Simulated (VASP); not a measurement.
# Te2As (Fm-3m) in VASP: further runs

Runs on Te2As. Level: PBE. Tasks: single point, relaxation of cell and atoms.

All numbers are computed with VASP 6.6.1; they aren't measurements. Logs are shortened: lines on timing, memory, paths and dates and some standing lists are left out, and cuts for length are marked.

### 1 The cell of the first run

It takes space group Fm-3m (No. 225, cubic). The conventional cell has a = 7.085 Å, b = 7.085 Å, c = 7.085 Å, α = 90.00°, β = 90.00°, γ = 90.00°. Te (site symmetry -43m) has 4 As at 3.07 Å and 6 Te at 3.54 Å within 4.0 Å. As (site symmetry m-3m) has 8 Te at 3.07 Å within 4.0 Å.

The cell was generated, and may not be a known phase.

### 2 Single point, PBE

Input file INCAR:

```
SYSTEM = Te2As
PREC = Accurate
ENCUT = 500
EDIFF = 1E-6
ISMEAR = 0
SIGMA = 0.2
LREAL = .FALSE.
LASPH = .TRUE.
NELM = 120
ALGO = Normal
ISIF = 2
LWAVE = .FALSE.
LCHARG = .FALSE.
GGA = PE
NBANDS = 16
GGA_COMPAT = .FALSE.
```

Input file KPOINTS:

```
regular mesh
0
G
  5 5 5
  0 0 0
```

Input file POSCAR:

```
Te2As
1.0
    0.0000000000      3.5424604758      3.5424604758
    3.5424604758      0.0000000000      3.5424604758
    3.5424604758      3.5424604758      0.0000000000
Te As
2 1
Direct
    0.2500000000      0.2500000000      0.2500000000
    0.7500000000      0.7500000000      0.7500000000
    0.0000000000      0.0000000000      0.0000000000
```

Potentials or basis: VASP PAW PBE potentials, release 64 (Te, As).

On the command line:

```console
$ cat potpaw_PBE.64/Te/POTCAR potpaw_PBE.64/As/POTCAR > POTCAR
$ mpirun -np 1 vasp_std > vasp.out
```

OUTCAR:

```text
SYSTEM = Te2As
   PREC = Accurate
   ENCUT = 500
   EDIFF = 1E-6
   ISMEAR = 0
   LREAL = .FALSE.
   LASPH = .TRUE.
   NELM = 120
   ISIF = 2
   GGA = PE

 ion  position               nearest neighbor table
   1  0.250  0.250  0.250-   3 3.07   3 3.07   3 3.07   3 3.07   2 3.54   2 3.54   2 3.54   2 3.54
                             2 3.54   2 3.54
   2  0.750  0.750  0.750-   3 3.07   3 3.07   3 3.07   3 3.07   1 3.54   1 3.54   1 3.54   1 3.54
                             1 3.54   1 3.54
   3  0.000  0.000  0.000-   2 3.07   2 3.07   2 3.07   1 3.07   2 3.07   1 3.07   1 3.07   1 3.07

  LATTYP: Found a face centered cubic cell.
 ALAT       =     7.0849209516

  Lattice vectors:

 A1 = (   0.0000000000,   3.5424604758,   3.5424604758)
 A2 = (   3.5424604758,   0.0000000000,   3.5424604758)
 A3 = (   3.5424604758,   3.5424604758,   0.0000000000)

Analysis of symmetry for initial positions (statically):
=====================================================================
 Subroutine PRICEL returns:
 Original cell was already a primitive cell.

 Routine SETGRP: Setting up the symmetry group for a
 face centered cubic supercell.

 Subroutine GETGRP returns: Found 48 space group operations
 (whereof 48 operations were pure point group operations)
 out of a pool of 48 trial point group operations.

The static configuration has the point symmetry O_h .

Analysis of symmetry for dynamics (positions and initial velocities):
=====================================================================
 Subroutine PRICEL returns:
 Original cell was already a primitive cell.

 Routine SETGRP: Setting up the symmetry group for a
 face centered cubic supercell.

 Subroutine GETGRP returns: Found 48 space group operations
 (whereof 48 operations were pure point group operations)
 out of a pool of 48 trial point group operations.

The dynamic configuration has the point symmetry O_h .

 Subroutine INISYM returns: Found 48 space group operations
 (whereof 48 operations are pure point group operations),
 and found     1 'primitive' translations

----------------------------------------------------------------------------------------

                                     Primitive cell

  volume of cell :      88.9089

  direct lattice vectors                    reciprocal lattice vectors
     0.000000000  3.542460476  3.542460476    -0.141144835  0.141144835  0.141144835
     3.542460476  0.000000000  3.542460476     0.141144835 -0.141144835  0.141144835
     3.542460476  3.542460476  0.000000000     0.141144835  0.141144835 -0.141144835

  length of vectors
     5.009795649  5.009795649  5.009795649     0.244470026  0.244470026  0.244470026

  position of ions in fractional coordinates (direct lattice)
     0.250000000  0.250000000  0.250000000
     0.750000000  0.750000000  0.750000000
     0.000000000  0.000000000  0.000000000

  ion indices of the primitive-cell ions
   primitive index   ion index
                 1           1
                 2           2
                 3           3

----------------------------------------------------------------------------------------

 KPOINTS: regular mesh

Automatic generation of k-mesh.
 Grid dimensions read from file:
 generate k-points for:    5    5    5

 Generating k-lattice:

  Cartesian coordinates                     Fractional coordinates (reciprocal lattice)
    -0.028228967  0.028228967  0.028228967     0.200000000  0.000000000  0.000000000
     0.028228967 -0.028228967  0.028228967     0.000000000  0.200000000  0.000000000
     0.028228967  0.028228967 -0.028228967     0.000000000  0.000000000  0.200000000

  Length of vectors
     0.048894005  0.048894005  0.048894005

  Shift w.r.t. Gamma in fractional coordinates (k-lattice)
     0.000000000  0.000000000  0.000000000

 Subroutine IBZKPT returns following result:
 ===========================================

 Found     10 irreducible k-points:

 Following reciprocal coordinates:
            Coordinates               Weight
  0.000000  0.000000  0.000000      1.000000
  0.200000  0.000000  0.000000      8.000000
  0.400000  0.000000  0.000000      8.000000
  0.200000  0.200000  0.000000      6.000000
  0.400000  0.200000  0.000000     24.000000
 -0.400000  0.200000  0.000000     24.000000
 -0.200000  0.200000  0.000000     12.000000
  0.400000  0.400000  0.000000      6.000000
 -0.400000  0.400000  0.000000     12.000000
 -0.400000  0.400000  0.200000     24.000000
   k-points           NKPTS =     10   k-points in BZ     NKDIM =     10   number of bands    NBANDS=     16
   number of dos      NEDOS =    301   number of ions     NIONS =      3
   total plane-waves  NPLWV =  64000
   dimension x,y,z NGX =    40 NGY =   40 NGZ =   40
   dimension x,y,z NGXF=    80 NGYF=   80 NGZF=   80
   ions per type =               2   1
   NGX,Y,Z   is equivalent  to a cutoff of  13.27, 13.27, 13.27 a.u.
   NGXF,Y,Z  is equivalent  to a cutoff of  26.55, 26.55, 26.55 a.u.
 SYSTEM =  Te2As
   PREC   = accura    normal or accurate (medium, high low for compatibility)
   ISTART =      0    job   : 0-new  1-cont  2-samecut
   ICHARG =      2    charge: 1-file 2-atom 10-const
   ISPIN  =      1    spin polarized calculation?
   LNONCOLLINEAR =      F non collinear calculations
   LSORBIT =      F    spin-orbit coupling
   LASPH  =      T    aspherical Exc in radial PAW
   ENCUT  =  500.0 eV  36.75 Ry    6.06 a.u.   9.13  9.13  9.13*2*pi/ulx,y,z
   NELM   =    120;   NELMIN=  2; NELMDL= -5     # of ELM steps
   EDIFF  = 0.1E-05   stopping-criterion for ELM
   LREAL  =      F    real-space projection
[... 7 lines left out ...]
   TEBEG  =    0.0;   TEEND  =   0.0 temperature during run
   PSTRESS=    0.0 pullay stress
   NELECT =      17.0000    total number of electrons
   NUPDOWN=      -1.0000    fix difference up-down
   EMIN   =  10.00;   EMAX   =-10.00  energy-range for DOS
   EFERMI =   0.00;   METHOD = LEGACY
   ISMEAR =     0;   SIGMA  =   0.20  broadening in eV -4-tet -1-fermi 0-gaus
   EFERMI_NEDOS =   21; number of points for ismear=-14 and -15
   IALGO  =     38    algorithm
   IMIX   =      4    mixing-type and parameters
     AMIX     =   0.40;   BMIX     =  1.00
     AMIX_MAG =   1.60;   BMIX_MAG =  1.00
  volume/ion in A,a.u.               =      29.64       200.00
  Fermi-wavevector in a.u.,A,eV,Ry     =   0.943140  1.782276 12.102558  0.889513
  Thomas-Fermi vector in A             =   2.070818
   LORBIT       =      0    0 simple, 1 ext, 2 COOP (PROOUT), +10 PAW based schemes
   GGA     = PE    functional components
   LHFCALC =     F    Hartree Fock is set to
   AEXX    =    0.0000 exact exchange contribution
   IVDW    =     0    specifies the selected vdW correction
   LEPSILON=     F    determine dielectric tensor
   LRPA    =     F    only Hartree local field effects (RPA)
 non-spin polarized calculation
 Gauss-broadening in eV      SIGMA  =   0.20
  energy-cutoff  :      500.00
  volume of cell :       88.91
 maximum number of plane-waves:      2269
 NGX is ok and might be reduce to    40
   NGX = 19   NGY = 19   NGZ = 19

 number of electron      17.0000000 magnetization

 Free energy of the ion-electron system (eV)
  ---------------------------------------------------
  ext. energy  EPLUGINS =         0.00000000
  ---------------------------------------------------
  free energy    TOTEN  =        -9.92801965 eV

  energy without entropy =       -9.88372455  energy(sigma->0) =       -9.90587210

 E-fermi :   5.8365     XC(G=0):  -9.3486

 val. band max:        5.7799398807   @ k =  -0.4000   0.4000   0.0000
 cond. band min:       5.8756297726   @ k =  -0.4000   0.4000   0.2000
 fundamental gap:      0.0956898919
 Fermi energy:         5.8365290303

 k-point     1 :       0.0000    0.0000    0.0000
  band No.  band energies     occupation
      1      -7.9475      2.00000
      2      -3.6537      2.00000
      3      -2.4695      2.00000
      4       2.7025      2.00000
      5       2.7025      2.00000
      6       2.7025      2.00000
[... 8 lines left out ...]
     15      11.4568      0.00000
     16      15.5327      0.00000

 k-point     2 :       0.2000    0.0000    0.0000
  band No.  band energies     occupation
      1      -7.6561      2.00000
      2      -4.0645      2.00000
      3      -2.9655      2.00000
      4       2.1812      2.00000
      5       2.1880      2.00000
      6       2.1880      2.00000
[... 8 lines left out ...]
     15      12.2869      0.00000
     16      13.9803      0.00000

 k-point     3 :       0.4000    0.0000    0.0000
  band No.  band energies     occupation
      1      -6.8700      2.00000
      2      -5.2029      2.00000
      3      -3.4977      2.00000
      4       1.8525      2.00000
      5       1.8525      2.00000
      6       2.7135      2.00000
[... 8 lines left out ...]
     15      12.1896      0.00000
     16      14.6739      0.00000

 k-point     4 :       0.2000    0.2000    0.0000
  band No.  band energies     occupation
      1      -7.5580      2.00000
      2      -4.0721      2.00000
      3      -3.1979      2.00000
      4       1.4358      2.00000
      5       1.4358      2.00000
      6       3.2159      2.00000
[... 8 lines left out ...]
     15      12.7518      0.00000
     16      14.1480      0.00000

 k-point     5 :       0.4000    0.2000    0.0000
  band No.  band energies     occupation
      1      -6.9153      2.00000
      2      -4.7592      2.00000
      3      -3.9307      2.00000
      4       1.1235      2.00000
      5       1.3491      2.00000
      6       2.8824      2.00000
[... 8 lines left out ...]
     15      13.2378      0.00000
     16      13.2873      0.00000

 k-point     6 :      -0.4000    0.2000    0.0000
  band No.  band energies     occupation
      1      -6.3643      2.00000
      2      -5.4398      2.00000
      3      -4.1322      2.00000
      4       1.3711      2.00000
      5       1.3746      2.00000
      6       2.7991      2.00000
[... 8 lines left out ...]
     15      13.4006      0.00000
     16      14.4642      0.00000

 k-point     7 :      -0.2000    0.2000    0.0000
  band No.  band energies     occupation
      1      -7.1872      2.00000
      2      -4.5407      2.00000
      3      -3.6560      2.00000
      4       1.5744      2.00000
      5       2.0847      2.00000
      6       2.2278      2.00000
[... 8 lines left out ...]
     15      13.3307      0.00000
     16      14.1968      0.00000

 k-point     8 :       0.4000    0.4000    0.0000
  band No.  band energies     occupation
      1      -6.4578      2.00000
      2      -4.7802      2.00000
      3      -4.5942      2.00000
      4       0.6348      2.00000
      5       0.6348      2.00000
      6       2.7229      2.00000
[... 8 lines left out ...]
     15      13.8297      0.00000
     16      13.8298      0.00000

 k-point     9 :      -0.4000    0.4000    0.0000
  band No.  band energies     occupation
      1      -5.7040      2.00000
      2      -5.5592      2.00000
      3      -4.8299      2.00000
      4       0.7299      2.00000
      5       0.7587      2.00000
      6       3.1962      2.00000
[... 8 lines left out ...]
     15      13.4196      0.00000
     16      13.5120      0.00000

 k-point    10 :      -0.4000    0.4000    0.2000
  band No.  band energies     occupation
      1      -6.1609      2.00000
      2      -5.1054      2.00000
      3      -4.7959      2.00000
      4       0.4423      2.00000
      5       1.9766      2.00000
      6       2.7318      2.00000
[... 8 lines left out ...]
     15      13.2330      0.00000
     16      14.0913      0.00000

------------------------ aborting loop because EDIFF is reached ----------------------------------------

  FORCE on cell =-STRESS in cart. coord.  units (eV):
  Direction    XX          YY          ZZ          XY          YZ          ZX
  --------------------------------------------------------------------------------------
  -------------------------------------------------------------------------------------
  Total        0.2009540      0.2009540      0.2009540      0.0000000      0.0000000     -0.0000000
  in kB        3.6212812      3.6212812      3.6212812      0.0000000      0.0000000     -0.0000000
  external PRESSURE =       3.6212812 kB  Pullay stress =       0.0000000 kB

 VOLUME and BASIS-vectors are now :
 -----------------------------------------------------------------------------
  energy-cutoff  :      500.00
  volume of cell :       88.91
      direct lattice vectors                 reciprocal lattice vectors
     0.000000000  3.542460476  3.542460476    -0.141144835  0.141144835  0.141144835
     3.542460476  0.000000000  3.542460476     0.141144835 -0.141144835  0.141144835
     3.542460476  3.542460476  0.000000000     0.141144835  0.141144835 -0.141144835

 POSITION                                       TOTAL-FORCE (eV/Angst)
 -----------------------------------------------------------------------------------
      1.77123      1.77123      1.77123        -0.000000     -0.000000     -0.000000
      5.31369      5.31369      5.31369         0.000000     -0.000000      0.000000
      0.00000      0.00000      0.00000         0.000000      0.000000      0.000000
 -----------------------------------------------------------------------------------
    total drift:                               -0.000000     -0.000000      0.000000

  FREE ENERGIE OF THE ION-ELECTRON SYSTEM (eV)
  ---------------------------------------------------
  free  energy   TOTEN  =        -9.9280196520 eV

  energy  without entropy=       -9.8837245543  energy(sigma->0) =       -9.90587210
```

It took 12 s on 1 thread of Intel Xeon 8259CL, shared host; peak memory 0.23 GiB.

Results:

```yaml
Free_energy: -9.9280 eV
Pressure: 0.4 GPa
Band_gap_on_the_k_mesh: zero (an odd number of electrons rules out a gap without spin polarisation)
```

Levels at points of the mesh, in eV from the Fermi level:
```tsv
k point	band 5	band 6	band 7	band 8	band 9	band 10	band 11	band 12	band 13	band 14
(0.00, 0.00, 0.00)	-3.13	-3.13	-2.79	-2.79	-2.79	1.12	1.12	1.12	4.43	4.43
```

Caveat: spin-orbit coupling is left out, which moves the levels of the heavy elements; an odd number of electrons without spin polarisation forces a metal; a magnetic or distorted state may lie lower.

### 3 Relaxation of cell and atoms, PBE

This run uses another cell than the first one, of 25.10 Å³/atom.

Input file INCAR:

```
SYSTEM = Te2As
  PREC = Accurate
  ENCUT = 500
  EDIFF = 1E-7
  ISMEAR = 0
  SIGMA = 0.2
  LREAL = .FALSE.
  LASPH = .TRUE.
  NELM = 120
  ALGO = Normal
  ISIF = 3
  LWAVE = .FALSE.
  LCHARG = .FALSE.
  GGA = PE
  IBRION = 2
  NSW = 36
  EDIFFG = -0.08
  GGA_COMPAT = .FALSE.
  NELMIN = 4
```

KPOINTS is that of step 2.

Input file POSCAR:

```
Te2As
1.0
    0.0000000000      3.3514550800      3.3514550800
    3.3514550800      0.0000000000      3.3514550800
    3.3514550800      3.3514550800      0.0000000000
Te As
2 1
Direct
    0.2500000000      0.2500000000      0.2500000000
    0.7500000000      0.7500000000      0.7500000000
    0.0000000000      0.0000000000      0.0000000000
```

Potentials or basis: VASP PAW PBE potentials, release 64 (Te, As).

On the command line:

```console
$ cat potpaw_PBE.64/Te/POTCAR potpaw_PBE.64/As/POTCAR > POTCAR
$ mpirun -np 1 vasp_std > vasp.out
```

Wall time 36 s (1 thread of Intel Xeon 8259CL, shared host); peak memory 0.21 GiB.

It converged, with:

```yaml
Free_energy: -9.9282 eV
Relaxed_volume: 29.84 Å³/atom
Relaxed_cell: a = 5.021 Å, b = 5.021 Å, c = 5.021 Å, α = 60.00°, β = 60.00°, γ = 60.00°
Space_group_after_relaxing_to_0.1_Å: Fm-3m (No. 225)
Energy_gained_by_relaxing: 160.2 meV/atom
Ionic_steps: 3
Pressure_after_relaxing: 0.0 GPa
Band_gap_on_the_k_mesh: zero (an odd number of electrons rules out a gap without spin polarisation)
```

Step by step:
```csv
step,energy change (eV),largest force (eV/Å),pressure (GPa),volume (Å³)
1,0.0000,0.0000,12.65,75.29
2,-0.3527,0.0000,-3.96,99.00
3,-0.4807,0.0000,0.03,89.51
```

Final structure:
```
CELL_PARAMETERS angstrom
0.00000 3.55042 3.55042
3.55042 0.00000 3.55042
3.55042 3.55042 0.00000
ATOMIC_POSITIONS crystal
Te 0.25000 0.25000 0.25000
Te 0.75000 0.75000 0.75000
As 0.00000 0.00000 0.00000
```

Levels at points of the mesh, in eV from the Fermi level:
| k point | band 6 | band 7 | band 8 | band 9 | band 10 | band 11 | band 12 |
| --- | --- | --- | --- | --- | --- | --- | --- |
| (0.00, 0.00, 0.00) | -3.11 | -2.76 | -2.76 | -2.76 | 1.12 | 1.12 | 1.12 |

Caveat: the volume moved by over 15 % at a fixed basis, so the end points are rough; spin-orbit coupling is left out, which moves the levels of the heavy elements; an odd number of electrons without spin polarisation forces a metal; a magnetic or distorted state may lie lower.

The gap in the log of VASP goes by the Fermi energy; the results here count the filled bands.